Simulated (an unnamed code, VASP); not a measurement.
**One calculation of Se, two programs**

```xyz
1
Lattice="2.6539 0.0000 0.0000 0.0000 2.6539 0.0000 0.0000 0.0000 2.6539" Properties=species:S:1:pos:R:3 pbc="T T T"
Se    0.0000    0.0000    0.0000
```

Alike in both runs: task single point; functional LDA; k mesh 13 × 13 × 13; occupations fermi-dirac, width 0.1 eV; no spin polarisation.

|  | VASP | unnamed code |
| --- | --- | --- |
| version | VASP 6.6.1 | unnamed code |
| potentials or method | VASP PAW LDA potentials, release 64 (Se), cutoff 520 eV | plane waves (420 eV) with PAW, scalar-relativistic |
| valence electrons in the cell | 6 | 16 |

VASP gave:

* pressure (GPa): 14.9

Problem. Estimate the unnamed code's values.

Solution. Pressure (GPa): 14.5.

LDA's correlation is that of Perdew and Zunger in VASP and of Perdew and Wang (1992) in the unnamed code. VASP's potentials hold 6 valence electrons a cell and the unnamed code's 16, so a difference there can come from the potentials and not from the codes.
